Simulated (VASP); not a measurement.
The system is ZnSnN2.

```
Zn Sn N
1.0
     3.38847    0.00000    0.00000
    -1.69423    2.93450    0.00000
     0.00000    0.00000    5.46457
Zn Sn N
1 1 2
Direct
  0.33333 0.66667 0.98423
  0.66667 0.33333 0.51410
  0.33333 0.66667 0.36853
  0.66667 0.33333 0.88313
```

Base run:

```yaml
Program: VASP 6.6.1
Functional: PBE
Potentials_or_basis: VASP PAW PBE potentials, release 64 (Zn, Sn_d, N)
Cutoff: 600 eV
k_mesh: 6 × 6 × 4
Occupations: fermi-dirac, width 0.5 eV
Spin: no spin polarisation
```

Its results: band gap on the k mesh zero (filled and empty bands touch); pressure 6.2 GPa; largest force 0.455 eV/Å.

Problem. The run is repeated on the same cell with these changes: k mesh from 6 × 6 × 4 to 3 × 3 × 3; occupations from fermi-dirac, width 0.5 eV to fermi-dirac, width 0.02 eV. What comes out?

Solution. Band gap on the k mesh zero (filled and empty bands touch); pressure 5.7 GPa; largest force 0.316 eV/Å.

Caveats: some runs use coarse meshes; semilocal functionals underestimate gaps, and a narrow one can read as zero; spin-orbit coupling is left out, which moves the levels of the heavy elements; the cell stands under pressure (at least some runs); so wide a smearing shifts energies and pressures (at least some runs).

Of two timed runs behind this (PBE single point; inputs of 4 atoms), the shorter took 18 s of wall time and the longer 72 s, on one MPI rank of Intel Xeon (Emerald Rapids) or Intel Xeon 8481C. Launch command: `mpirun -np 1 vasp_std > vasp.out`. The hosts were shared with other jobs, which can slow a run.
